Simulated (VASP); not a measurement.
AlAs: single point with r2SCAN

AlAs:

```xyz
2
Lattice="0.0000 2.7726 2.7726 2.7726 0.0000 2.7726 2.7726 2.7726 0.0000" Properties=species:S:1:pos:R:3 pbc="T T T"
As    4.1589    4.1589    4.1589
Al    0.0000    0.0000    0.0000
```

```yaml
Program: VASP 6.6.1
Task: single point
Functional: r2SCAN
Potentials_or_basis: VASP PAW PBE potentials, release 64 (As, Al)
Cutoff: 550 eV
k_mesh: 8 × 8 × 8
Occupations: fermi-dirac, width 0.05 eV
Spin: no spin polarisation
Dipole_correction: no
Further_INCAR_settings: ALGO = Normal; EDIFF = 1e-06; NBANDS = 11
```

```yaml
Pressure: 6.2 GPa
Band_gap_on_the_k_mesh: 1.69 eV, indirect (least direct gap 3.25 eV)
```

Levels at points of the mesh, in eV from the valence-band top:
```
           k point  band 1  band 2  band 3  band 4  band 5  band 6  band 7  band 8  band 9
(0.00, 0.00, 0.00)  -12.69    0.00    0.00    0.00    3.25    4.83    4.83    4.83    9.64
(0.50, 0.00, 0.00)  -11.05   -5.99   -0.90   -0.90    2.91    5.15    5.15    8.54   12.63
(0.50, 0.50, 0.00)  -10.41   -5.77   -2.39   -2.39    1.69    2.70   11.70   11.70   13.47
```

Run time: 33 s on 1 thread of Intel(R) Xeon(R) 6975P-C (Granite Rapids), on a shared host, peak memory 0.17 GiB.

Caveat: the PAW data sets were made with another functional, which shifts forces and pressure a little. r2SCAN opens gaps a little over a GGA but as a rule still falls short of measured ones.
